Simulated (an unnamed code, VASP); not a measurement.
One calculation of InAs, two programs

INCAR

```
SYSTEM = InAs
ALGO = Normal ; DIPOL = 0.5 0.5 0.500
EDIFF = 1E-6 ; ENCUT = 400
GGA = PE ; GGA_COMPAT = .FALSE.
IDIPOL = 3 ; ISIF = 2
ISMEAR = 0 ; IVDW = 12
LASPH = .TRUE. ; LCHARG = .FALSE.
LDIPOL = .TRUE. ; LREAL = .FALSE.
LWAVE = .FALSE. ; NBANDS = 16
NELM = 120 ; NELMDL = -8
PREC = Accurate ; SIGMA = 0.01
```

File KPOINTS:

```
k-points
0
G
  9 9 1
  0 0 0
```

POSCAR

```
InAs
1.0
    4.3970000000      0.0000000000      0.0000000000
   -2.1985000000      3.8079137004      0.0000000000
    0.0000000000      0.0000000000     28.0000000000
In As
1 1
Direct
    0.3333333333      0.6666666667      0.5025535714
    0.6666666667      0.3333333333      0.4974464286
```

Input for the unnamed code:

```yaml
crystal:
  lattice:
    - [4.397, 0.0, 0.0]
    - [-2.1985, 3.8079137004, 0.0]
    - [0.0, 0.0, 28.0]
  atoms:
    - { symbol: In, position: [0.3333333333, 0.6666666667, 0.5025535714] }
    - { symbol: As, position: [0.6666666667, 0.3333333333, 0.4974464286] }
  periodic: [true, true, false]
basis:
  ecutwfc: 420
kpoints:
  mp_grid: { grid: [9, 9, 1] }
hamiltonian:
  xc: pbe
  pseudopotentials: { kind: paw, paw: { folder: soft_1 } }
  dispersion: d3bj
scf:
  occupations: { method: gaussian, width: 0.01 }
output:
  forces: true
  stress: true
  eigenvalues: true
  write_density: true
  write_potential: true
  elf: true
  volumetric_format: npy
```

Alike in both runs: task single point; functional PBE; dispersion D3(BJ); k mesh 9 × 9 × 1; occupations gaussian, width 0.01 eV; no spin polarisation.

|  | VASP | unnamed code |
| --- | --- | --- |
| version | VASP 6.6.1 | unnamed code |
| potentials or method | VASP PAW PBE potentials, release 64 (In_d, As), cutoff 400 eV | scalar-relativistic, plane waves, PAW |
| valence electrons in the cell | 18 | 28 |

VASP gave:

* gap on the k mesh at the Fermi level (eV): none
* rms of the force components (eV/Å): 0.111

What did the unnamed code give for the same quantities?

gap on the k mesh at the Fermi level (eV): none; rms of the force components (eV/Å): 0.112.

Atom by atom the forces differ by 0.002 eV/Å (rms over components). A gap of «none» marks a metal or a gap that the smearing closes. VASP's potentials hold 18 valence electrons a cell and the unnamed code's 28, so a difference there can come from the potentials and not from the codes. The unnamed code's warnings: xc potential rough in thin density.

Time and hardware:

- unnamed code: 12 s of wall time on 1 thread of an Intel Xeon Platinum 8488C (Sapphire Rapids), started by `dft run input.yaml --threads 1 --pin off --max-ram 3072MiB --backend cpu --events-out ev --progress --plain --runs-dir out`.

Each run was timed once on a shared host, so it is rough. A run may also have computed things that aren't shown. The unnamed code was a development build.
